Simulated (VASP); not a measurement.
# SiO2 (P4_2/mnm) in VASP: single point with PBE

Aim: the single point of SiO2 with PBE.

All numbers are computed with VASP 6.6.1; they aren't measurements. Logs are shortened: lines on timing, memory, paths and dates and some standing lists are left out, and cuts for length are marked.

## Step 1: The cell of the first run

The structure is tetragonal, space group P4_2/mnm (No. 136). Conventional cell: a = 4.175 Å, b = 4.175 Å, c = 2.668 Å, α = 90.00°, β = 90.00°, γ = 90.00°. Si (site symmetry mmm) has 6 O at 1.76 to 1.81 Å within 2.3 Å. O (site symmetry m2m) has 3 Si at 1.76 to 1.81 Å and 1 O at 2.29 Å within 2.3 Å.

## Step 2: Single point, PBE

The input, INCAR:

```
PREC = Accurate
ENCUT = 600
EDIFF = 1E-6
ISMEAR = 0
SIGMA = 0.02
LREAL = False
LASPH = True
NELM = 120
ALGO = Normal
ISIF = 2
LWAVE = False
LCHARG = False
GGA = PE
NBANDS = 25
GGA_COMPAT = False
```

The input, KPOINTS:

```
Automatic mesh
0
Gamma
  6 6 8
```

The input, POSCAR:

```
SiO2
1.0
    4.1753574771      0.0000000000      0.0000000000
    0.0000000000      4.1753574771      0.0000000000
    0.0000000000      0.0000000000      2.6678773995
Si O
2 4
Direct
    0.0000000000      0.0000000000      0.0000000000
    0.5000000000      0.5000000000      0.5000000000
    0.3057798988      0.3057798988      0.0000000000
    0.6942201012      0.6942201012      0.0000000000
    0.1942201012      0.8057798988      0.5000000000
    0.8057798988      0.1942201012      0.5000000000
```

Potentials or basis: VASP PAW PBE potentials, release 64 (Si, O).

Launch:

```
> cat potpaw_PBE.64/Si/POTCAR potpaw_PBE.64/O/POTCAR > POTCAR
> mpirun -np 1 vasp_std > vasp.out
```

OUTCAR:

```text
PREC = Accurate
   ENCUT = 600
   EDIFF = 1E-6
   ISMEAR = 0
   LREAL = False
   LASPH = True
   NELM = 120
   ISIF = 2
   GGA = PE

 ion  position               nearest neighbor table
   1  0.000  0.000  0.000-   5 1.76   6 1.76   5 1.76   6 1.76   3 1.81   4 1.81
   2  0.500  0.500  0.500-   3 1.76   4 1.76   3 1.76   4 1.76   5 1.81   6 1.81
   3  0.306  0.306  0.000-   2 1.76   2 1.76   1 1.81
   4  0.694  0.694  0.000-   2 1.76   2 1.76   1 1.81
   5  0.194  0.806  0.500-   1 1.76   1 1.76   2 1.81
   6  0.806  0.194  0.500-   1 1.76   1 1.76   2 1.81

  LATTYP: Found a simple tetragonal cell.
 ALAT       =     4.1753574771
 C/A-ratio  =     0.6389578411

  Lattice vectors:

 A1 = (   4.1753574771,   0.0000000000,   0.0000000000)
 A2 = (   0.0000000000,   4.1753574771,   0.0000000000)
 A3 = (   0.0000000000,   0.0000000000,   2.6678773995)

Analysis of symmetry for initial positions (statically):
=====================================================================
 Subroutine PRICEL returns:
 Original cell was already a primitive cell.

 Routine SETGRP: Setting up the symmetry group for a
 simple tetragonal supercell.

 Subroutine GETGRP returns: Found 16 space group operations
 (whereof  8 operations were pure point group operations)
 out of a pool of 16 trial point group operations.

The static configuration has the point symmetry D_2h.
 The point group associated with its full space group is D_4h.

Analysis of symmetry for dynamics (positions and initial velocities):
=====================================================================
 Subroutine PRICEL returns:
 Original cell was already a primitive cell.

 Routine SETGRP: Setting up the symmetry group for a
 simple tetragonal supercell.

 Subroutine GETGRP returns: Found 16 space group operations
 (whereof  8 operations were pure point group operations)
 out of a pool of 16 trial point group operations.

The dynamic configuration has the point symmetry D_2h.
 The point group associated with its full space group is D_4h.

 Subroutine INISYM returns: Found 16 space group operations
 (whereof  8 operations are pure point group operations),
 and found     1 'primitive' translations

----------------------------------------------------------------------------------------

                                     Primitive cell

  volume of cell :      46.5107

  direct lattice vectors                    reciprocal lattice vectors
     4.175357477  0.000000000  0.000000000     0.239500451  0.000000000  0.000000000
     0.000000000  4.175357477  0.000000000     0.000000000  0.239500451  0.000000000
     0.000000000  0.000000000  2.667877400     0.000000000  0.000000000  0.374829818

  length of vectors
     4.175357477  4.175357477  2.667877400     0.239500451  0.239500451  0.374829818

  position of ions in fractional coordinates (direct lattice)
     0.000000000  0.000000000  0.000000000
     0.500000000  0.500000000  0.500000000
     0.305779899  0.305779899  0.000000000
     0.694220101  0.694220101  0.000000000
     0.194220101  0.805779899  0.500000000
     0.805779899  0.194220101  0.500000000

  ion indices of the primitive-cell ions
   primitive index   ion index
                 1           1
                 2           2
                 3           3
                 4           4
                 5           5
                 6           6

----------------------------------------------------------------------------------------

 KPOINTS: Automatic mesh

Automatic generation of k-mesh.
 Grid dimensions read from file:
 generate k-points for:    6    6    8

 Generating k-lattice:

  Cartesian coordinates                     Fractional coordinates (reciprocal lattice)
     0.039916742  0.000000000  0.000000000     0.166666667  0.000000000  0.000000000
     0.000000000  0.039916742  0.000000000     0.000000000  0.166666667  0.000000000
     0.000000000  0.000000000  0.046853727     0.000000000  0.000000000  0.125000000

  Length of vectors
     0.039916742  0.039916742  0.046853727

  Shift w.r.t. Gamma in fractional coordinates (k-lattice)
     0.000000000  0.000000000  0.000000000

 Subroutine IBZKPT returns following result:
 ===========================================

 Found     50 irreducible k-points:

 Following reciprocal coordinates:
            Coordinates               Weight
  0.000000  0.000000  0.000000      1.000000
  0.166667  0.000000  0.000000      4.000000
  0.333333  0.000000  0.000000      4.000000
  0.500000  0.000000  0.000000      2.000000
  0.166667  0.166667  0.000000      4.000000
  0.333333  0.166667  0.000000      8.000000
[... 16 lines left out ...]
  0.333333  0.000000  0.250000      8.000000
  0.500000  0.000000  0.250000      4.000000
 [... further k-points ...]
   k-points           NKPTS =     50   k-points in BZ     NKDIM =     50   number of bands    NBANDS=     25
   number of dos      NEDOS =    301   number of ions     NIONS =      6
   total plane-waves  NPLWV =  31104
   dimension x,y,z NGX =    36 NGY =   36 NGZ =   24
   dimension x,y,z NGXF=    72 NGYF=   72 NGZF=   48
   ions per type =               2   4
   NGX,Y,Z   is equivalent  to a cutoff of  14.33, 14.33, 14.96 a.u.
   NGXF,Y,Z  is equivalent  to a cutoff of  28.67, 28.67, 29.91 a.u.
 SYSTEM =  unknown system
   PREC   = accura    normal or accurate (medium, high low for compatibility)
   ISTART =      0    job   : 0-new  1-cont  2-samecut
   ICHARG =      2    charge: 1-file 2-atom 10-const
   ISPIN  =      1    spin polarized calculation?
   LNONCOLLINEAR =      F non collinear calculations
   LSORBIT =      F    spin-orbit coupling
   LASPH  =      T    aspherical Exc in radial PAW
   ENCUT  =  600.0 eV  44.10 Ry    6.64 a.u.   8.34  8.34  5.33*2*pi/ulx,y,z
   NELM   =    120;   NELMIN=  2; NELMDL= -5     # of ELM steps
   EDIFF  = 0.1E-05   stopping-criterion for ELM
   LREAL  =      F    real-space projection
   EDIFFG = 0.1E-04   stopping-criterion for IOM
   NSW    =      0    number of steps for IOM
   IBRION =     -1    ionic relax: 0-MD 1-quasi-New 2-CG
   NFREE  =      0    steps in history (QN), initial steepest desc. (CG)
   ISIF   =      2    stress and relaxation
   ISYM   =      2    0-nonsym 1-usesym 2-fastsym
   POTIM  = 0.5000    time-step for ionic-motion
   TEBEG  =    0.0;   TEEND  =   0.0 temperature during run
   PSTRESS=    0.0 pullay stress
   NELECT =      32.0000    total number of electrons
   NUPDOWN=      -1.0000    fix difference up-down
   EMIN   =  10.00;   EMAX   =-10.00  energy-range for DOS
   EFERMI =   0.00;   METHOD = LEGACY
   ISMEAR =     0;   SIGMA  =   0.02  broadening in eV -4-tet -1-fermi 0-gaus
   EFERMI_NEDOS =   21; number of points for ismear=-14 and -15
   IALGO  =     38    algorithm
   IMIX   =      4    mixing-type and parameters
     AMIX     =   0.40;   BMIX     =  1.00
     AMIX_MAG =   1.60;   BMIX_MAG =  1.00
  volume/ion in A,a.u.               =       7.75        52.31
  Fermi-wavevector in a.u.,A,eV,Ry     =   1.445242  2.731110 28.418802  2.088723
  Thomas-Fermi vector in A             =   2.563446
   LORBIT       =      0    0 simple, 1 ext, 2 COOP (PROOUT), +10 PAW based schemes
   GGA     = PE    functional components
   LHFCALC =     F    Hartree Fock is set to
   AEXX    =    0.0000 exact exchange contribution
   IVDW    =     0    specifies the selected vdW correction
   LEPSILON=     F    determine dielectric tensor
   LRPA    =     F    only Hartree local field effects (RPA)
 non-spin polarized calculation
 Gauss-broadening in eV      SIGMA  =   0.02
  energy-cutoff  :      600.00
  volume of cell :       46.51
 maximum number of plane-waves:      1584
 NGX is ok and might be reduce to    36
   NGX = 17   NGY = 17   NGZ = 11

 number of electron      32.0000000 magnetization

 Free energy of the ion-electron system (eV)
  ---------------------------------------------------
  ext. energy  EPLUGINS =         0.00000000
  ---------------------------------------------------
  free energy    TOTEN  =       -46.27034802 eV

  energy without entropy =      -46.27034802  energy(sigma->0) =      -46.27034802

 E-fermi :   8.4357     XC(G=0): -12.2782

 val. band max:        8.2618377492   @ k =   0.0000   0.0000   0.0000
 cond. band min:      13.8759088158   @ k =   0.0000   0.0000   0.0000
 fundamental gap:      5.6140710666
 Fermi energy:         8.4356748643

 k-point     1 :       0.0000    0.0000    0.0000
  band No.  band energies     occupation
      1     -14.3325      2.00000
      2     -10.6953      2.00000
      3     -10.6953      2.00000
      4     -10.4448      2.00000
      5      -2.6492      2.00000
      6       1.8122      2.00000
[... 17 lines left out ...]
     24      22.5838      0.00000
     25      24.1340      0.00000

 k-point     2 :       0.1667    0.0000    0.0000
  band No.  band energies     occupation
      1     -14.1867      2.00000
      2     -11.3539      2.00000
      3     -10.6213      2.00000
      4     -10.0961      2.00000
      5      -2.4500      2.00000
      6       1.0699      2.00000
[... 17 lines left out ...]
     24      22.0050      0.00000
     25      23.9014      0.00000

 k-point     3 :       0.3333    0.0000    0.0000
  band No.  band energies     occupation
      1     -13.7603      2.00000
      2     -12.2461      2.00000
      3     -10.4226      2.00000
      4     -10.0089      2.00000
      5      -1.9023      2.00000
      6      -0.0579      2.00000
[... 552 lines left out ...]
 k-point    23 :       0.3333    0.0000    0.2500
  band No.  band energies     occupation
      1     -13.0102      2.00000
      2     -11.6932      2.00000
      3     -10.1586      2.00000
      4      -9.9697      2.00000
      5      -1.4084      2.00000
      6       0.4034      2.00000
[... 17 lines left out ...]
     24      21.1947      0.00000
     25      22.0858      0.00000

 k-point    24 :       0.5000    0.0000    0.2500
  band No.  band energies     occupation
      1     -12.4155      2.00000
      2     -12.4155      2.00000
      3     -10.0305      2.00000
      4     -10.0305      2.00000
      5      -0.4806      2.00000
      6      -0.4806      2.00000
[... 17 lines left out ...]
     24      21.2142      0.00000
     25      22.0254      0.00000

 [... further k-points ...]

------------------------ aborting loop because EDIFF is reached ----------------------------------------

  FORCE on cell =-STRESS in cart. coord.  units (eV):
  Direction    XX          YY          ZZ          XY          YZ          ZX
  --------------------------------------------------------------------------------------
  -------------------------------------------------------------------------------------
  Total        2.9987709      2.9987709      3.4251383     -0.0000000      0.0000000      0.0000000
  in kB      103.3000823    103.3000823    117.9873629     -0.0000000      0.0000000      0.0000000
  external PRESSURE =     108.1958425 kB  Pullay stress =       0.0000000 kB

 VOLUME and BASIS-vectors are now :
 -----------------------------------------------------------------------------
  energy-cutoff  :      600.00
  volume of cell :       46.51
      direct lattice vectors                 reciprocal lattice vectors
     4.175357477  0.000000000  0.000000000     0.239500451  0.000000000  0.000000000
     0.000000000  4.175357477  0.000000000     0.000000000  0.239500451  0.000000000
     0.000000000  0.000000000  2.667877400     0.000000000  0.000000000  0.374829818

 POSITION                                       TOTAL-FORCE (eV/Angst)
 -----------------------------------------------------------------------------------
      0.00000      0.00000      0.00000         0.000000      0.000000     -0.000000
      2.08768      2.08768      1.33394         0.000000      0.000000     -0.000000
      1.27674      1.27674      0.00000        -0.058176     -0.058176      0.000000
      2.89862      2.89862      0.00000         0.058176      0.058176     -0.000000
      0.81094      3.36442      1.33394         0.058176     -0.058176     -0.000000
      3.36442      0.81094      1.33394        -0.058176      0.058176     -0.000000
 -----------------------------------------------------------------------------------
    total drift:                                0.000000      0.000000      0.000000

  FREE ENERGIE OF THE ION-ELECTRON SYSTEM (eV)
  ---------------------------------------------------
  free  energy   TOTEN  =       -46.2703480198 eV

  energy  without entropy=      -46.2703480198  energy(sigma->0) =      -46.27034802
```

Run time: 71 s. Hardware: 1 thread of Intel Xeon 8481C, shared host; peak memory 0.2 GiB.

What came out:

| Item | Value |
| --- | --- |
| Free energy | -46.2703 eV |
| Pressure | 10.8 GPa |
| Largest force | 0.082 eV/Å |
| Band gap on the k mesh | 5.61 eV |

Forces in eV/Å, atoms in the order of the input:
```
Si   0.000  0.000  0.000
Si   0.000  0.000  0.000
O   -0.058 -0.058  0.000
O    0.058  0.058  0.000
O    0.058 -0.058  0.000
O   -0.058  0.058  0.000
```

Caveat: the cell stands under pressure. A k mesh can miss the band edges.
